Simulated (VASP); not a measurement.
# Cs3LuO3 in VASP: notebook, part 2 of 2

VASP 6.6.1. Earlier steps stand in the parts before.

### Step 4. Single point, PBE

This run uses another cell than the first one, of 24.85 Å³/atom.

Input file INCAR:

```
ALGO = Normal
EDIFF = 1E-6
ENCUT = 600
GGA = PE
GGA_COMPAT = False
ISIF = 2
ISMEAR = 0
LASPH = True
LCHARG = False
LREAL = False
LWAVE = False
NBANDS = 44
NELM = 120
PREC = Accurate
SIGMA = 0.15
```

Input file KPOINTS:

```
k-points
0
Gamma
  2 2 2
```

Input file POSCAR:

```
Cs3LuO3
1.0
    5.5820954851      0.0000000000      0.0000000000
    0.0000000000      5.5820954851      0.0000000000
    0.0000000000      0.0000000000      5.5820954851
Cs Lu O
3 1 3
Direct
    0.0000000000      0.5000000000      0.0000000000
    0.0000000000      0.0000000000      0.5000000000
    0.5000000000      0.0000000000      0.0000000000
    0.5000000000      0.5000000000      0.5000000000
    0.5000000000      0.0000000000      0.5000000000
    0.5000000000      0.5000000000      0.0000000000
    0.0000000000      0.5000000000      0.5000000000
```

Potentials or basis: VASP PAW PBE potentials, release 64 (Cs_sv, Lu, O).

Launch:

```bash
$ cat potpaw_PBE.64/Cs_sv/POTCAR potpaw_PBE.64/Lu/POTCAR potpaw_PBE.64/O/POTCAR > POTCAR
$ mpirun -np 1 vasp_std > vasp.out
```

OUTCAR:

```text
EDIFF = 1E-6
   ENCUT = 600
   GGA = PE
   ISIF = 2
   ISMEAR = 0
   LASPH = True
   LREAL = False
   NELM = 120
   PREC = Accurate

 ion  position               nearest neighbor table
   1  0.000  0.500  0.000-
   2  0.000  0.000  0.500-
   3  0.500  0.000  0.000-
   4  0.500  0.500  0.500-   5 2.79   6 2.79   7 2.79   6 2.79   5 2.79   7 2.79
   5  0.500  0.000  0.500-   4 2.79   4 2.79
   6  0.500  0.500  0.000-   4 2.79   4 2.79
   7  0.000  0.500  0.500-   4 2.79   4 2.79

  LATTYP: Found a simple cubic cell.
 ALAT       =     5.5820954851

  Lattice vectors:

 A1 = (   5.5820954851,   0.0000000000,   0.0000000000)
 A2 = (   0.0000000000,   5.5820954851,   0.0000000000)
 A3 = (   0.0000000000,   0.0000000000,   5.5820954851)

Analysis of symmetry for initial positions (statically):
=====================================================================
 Subroutine PRICEL returns:
 Original cell was already a primitive cell.

 Routine SETGRP: Setting up the symmetry group for a
 simple cubic supercell.

 Subroutine GETGRP returns: Found 48 space group operations
 (whereof 48 operations were pure point group operations)
 out of a pool of 48 trial point group operations.

The static configuration has the point symmetry O_h .

Analysis of symmetry for dynamics (positions and initial velocities):
=====================================================================
 Subroutine PRICEL returns:
 Original cell was already a primitive cell.

 Routine SETGRP: Setting up the symmetry group for a
 simple cubic supercell.

 Subroutine GETGRP returns: Found 48 space group operations
 (whereof 48 operations were pure point group operations)
 out of a pool of 48 trial point group operations.

The dynamic configuration has the point symmetry O_h .

 Subroutine INISYM returns: Found 48 space group operations
 (whereof 48 operations are pure point group operations),
 and found     1 'primitive' translations

----------------------------------------------------------------------------------------

                                     Primitive cell

  volume of cell :     173.9369

  direct lattice vectors                    reciprocal lattice vectors
     5.582095485  0.000000000  0.000000000     0.179144195  0.000000000  0.000000000
     0.000000000  5.582095485  0.000000000     0.000000000  0.179144195  0.000000000
     0.000000000  0.000000000  5.582095485     0.000000000  0.000000000  0.179144195

  length of vectors
     5.582095485  5.582095485  5.582095485     0.179144195  0.179144195  0.179144195

  position of ions in fractional coordinates (direct lattice)
     0.000000000  0.500000000  0.000000000
     0.000000000  0.000000000  0.500000000
     0.500000000  0.000000000  0.000000000
     0.500000000  0.500000000  0.500000000
     0.500000000  0.000000000  0.500000000
     0.500000000  0.500000000  0.000000000
     0.000000000  0.500000000  0.500000000

  ion indices of the primitive-cell ions
[... 25 lines left out ...]
     0.089572097  0.089572097  0.089572097

  Shift w.r.t. Gamma in fractional coordinates (k-lattice)
     0.000000000  0.000000000  0.000000000

 Subroutine IBZKPT returns following result:
 ===========================================

 Found      4 irreducible k-points:

 Following reciprocal coordinates:
            Coordinates               Weight
  0.000000  0.000000  0.000000      1.000000
  0.500000  0.000000  0.000000      3.000000
  0.500000  0.500000  0.000000      3.000000
  0.500000  0.500000  0.500000      1.000000
   k-points           NKPTS =      4   k-points in BZ     NKDIM =      4   number of bands    NBANDS=     44
   number of dos      NEDOS =    301   number of ions     NIONS =      7
   total plane-waves  NPLWV = 110592
   dimension x,y,z NGX =    48 NGY =   48 NGZ =   48
   dimension x,y,z NGXF=    96 NGYF=   96 NGZF=   96
   ions per type =               3   1   3
   NGX,Y,Z   is equivalent  to a cutoff of  14.30, 14.30, 14.30 a.u.
   NGXF,Y,Z  is equivalent  to a cutoff of  28.59, 28.59, 28.59 a.u.
 SYSTEM =  unknown system
   PREC   = accura    normal or accurate (medium, high low for compatibility)
   ISTART =      0    job   : 0-new  1-cont  2-samecut
   ICHARG =      2    charge: 1-file 2-atom 10-const
   ISPIN  =      1    spin polarized calculation?
   LNONCOLLINEAR =      F non collinear calculations
   LSORBIT =      F    spin-orbit coupling
   LASPH  =      T    aspherical Exc in radial PAW
   ENCUT  =  600.0 eV  44.10 Ry    6.64 a.u.  11.15 11.15 11.15*2*pi/ulx,y,z
   NELM   =    120;   NELMIN=  2; NELMDL= -5     # of ELM steps
   EDIFF  = 0.1E-05   stopping-criterion for ELM
   LREAL  =      F    real-space projection
   EDIFFG = 0.1E-04   stopping-criterion for IOM
   NSW    =      0    number of steps for IOM
   IBRION =     -1    ionic relax: 0-MD 1-quasi-New 2-CG
   NFREE  =      0    steps in history (QN), initial steepest desc. (CG)
   ISIF   =      2    stress and relaxation
   ISYM   =      2    0-nonsym 1-usesym 2-fastsym
   POTIM  = 0.5000    time-step for ionic-motion
   TEBEG  =    0.0;   TEEND  =   0.0 temperature during run
   PSTRESS=    0.0 pullay stress
   NELECT =      70.0000    total number of electrons
   NUPDOWN=      -1.0000    fix difference up-down
   EMIN   =  10.00;   EMAX   =-10.00  energy-range for DOS
   EFERMI =   0.00;   METHOD = LEGACY
   ISMEAR =     0;   SIGMA  =   0.15  broadening in eV -4-tet -1-fermi 0-gaus
   EFERMI_NEDOS =   21; number of points for ismear=-14 and -15
   IALGO  =     38    algorithm
   IMIX   =      4    mixing-type and parameters
     AMIX     =   0.40;   BMIX     =  1.00
     AMIX_MAG =   1.60;   BMIX_MAG =  1.00
  volume/ion in A,a.u.               =      24.85       167.68
  Fermi-wavevector in a.u.,A,eV,Ry     =   1.208677  2.284068 19.876752  1.460900
  Thomas-Fermi vector in A             =   2.344278
   LORBIT       =      0    0 simple, 1 ext, 2 COOP (PROOUT), +10 PAW based schemes
   GGA     = PE    functional components
   LHFCALC =     F    Hartree Fock is set to
   AEXX    =    0.0000 exact exchange contribution
   IVDW    =     0    specifies the selected vdW correction
   LEPSILON=     F    determine dielectric tensor
   LRPA    =     F    only Hartree local field effects (RPA)
 non-spin polarized calculation
 Gauss-broadening in eV      SIGMA  =   0.15
  energy-cutoff  :      600.00
  volume of cell :      173.94
 maximum number of plane-waves:      5846
 NGX is ok and might be reduce to    48

 number of electron      70.0000009 magnetization

 Free energy of the ion-electron system (eV)
  ---------------------------------------------------
  ext. energy  EPLUGINS =         0.00000000
  ---------------------------------------------------
  free energy    TOTEN  =       -29.63326785 eV

  energy without entropy =      -29.63258286  energy(sigma->0) =      -29.63292536

 E-fermi :   2.6596     XC(G=0):  -9.2680

 val. band max:        2.3335172424   @ k =   0.0000   0.0000   0.0000
 cond. band min:       2.9408222037   @ k =   0.0000   0.0000   0.0000
 fundamental gap:      0.6073049614
 Fermi energy:         2.6595608918

 k-point     1 :       0.0000    0.0000    0.0000
  band No.  band energies     occupation
      1     -55.3817      2.00000
      2     -25.9277      2.00000
      3     -25.9277      2.00000
      4     -25.9277      2.00000
      5     -18.9068      2.00000
      6     -18.4782      2.00000
[... 177 lines left out ...]
     43       7.4808      0.00000
     44       7.4808      0.00000

------------------------ aborting loop because EDIFF is reached ----------------------------------------

  FORCE on cell =-STRESS in cart. coord.  units (eV):
  Direction    XX          YY          ZZ          XY          YZ          ZX
  --------------------------------------------------------------------------------------
  -------------------------------------------------------------------------------------
  Total        0.1161666      0.1161666      0.1161666      0.0000000      0.0000000     -0.0000000
  in kB        1.0700401      1.0700401      1.0700401      0.0000000      0.0000000     -0.0000000
  external PRESSURE =       1.0700401 kB  Pullay stress =       0.0000000 kB

 VOLUME and BASIS-vectors are now :
 -----------------------------------------------------------------------------
  energy-cutoff  :      600.00
  volume of cell :      173.94
      direct lattice vectors                 reciprocal lattice vectors
     5.582095485  0.000000000  0.000000000     0.179144195  0.000000000  0.000000000
     0.000000000  5.582095485  0.000000000     0.000000000  0.179144195  0.000000000
     0.000000000  0.000000000  5.582095485     0.000000000  0.000000000  0.179144195

 POSITION                                       TOTAL-FORCE (eV/Angst)
 -----------------------------------------------------------------------------------
      0.00000      2.79105      0.00000         0.000000      0.000000      0.000000
      0.00000      0.00000      2.79105         0.000000      0.000000      0.000000
      2.79105      0.00000      0.00000         0.000000      0.000000      0.000000
      2.79105      2.79105      2.79105         0.000000      0.000000      0.000000
      2.79105      0.00000      2.79105         0.000000      0.000000      0.000000
      2.79105      2.79105      0.00000         0.000000      0.000000      0.000000
      0.00000      2.79105      2.79105         0.000000      0.000000      0.000000
 -----------------------------------------------------------------------------------
    total drift:                                0.000000     -0.000000     -0.000000

  FREE ENERGIE OF THE ION-ELECTRON SYSTEM (eV)
  ---------------------------------------------------
  free  energy   TOTEN  =       -29.6332678470 eV

  energy  without entropy=      -29.6325828630  energy(sigma->0) =      -29.63292536
```

It took 63 s on 1 thread of Intel Xeon 8481C, shared host; peak memory 0.35 GiB.

What came out:

```yaml
Free_energy: -29.6333 eV
Pressure: 0.1 GPa
Band_gap_on_the_k_mesh: 0.61 eV
```

Caveat: the k points lie up to 0.56 Å⁻¹ apart; semilocal functionals underestimate gaps, and a narrow one can read as zero; spin-orbit coupling is left out, which moves the levels of the heavy elements.

### Step 5. The runs side by side

```csv
cell,gap on the mesh (eV),pressure (GPa)
"a = 5.590 Å, 7 atoms",0.60,-0.1
"a = 5.574 Å, angles 89.1°, 7 atoms",0.60,0.4
"a = 5.582 Å, 7 atoms",0.61,0.1
```

Alike in all rows: task single point; level PBE; potentials or basis VASP PAW PBE potentials, release 64 (Cs_sv, Lu, O); no spin polarisation; k mesh 2 × 2 × 2; cutoff (eV) 600; smearing gaussian 0.15 eV.

Caveats: all runs use coarse meshes; semilocal functionals underestimate gaps, and a narrow one can read as zero; spin-orbit coupling is left out, which moves the levels of the heavy elements.

Absolute energies hang on the potentials; compare differences alone.
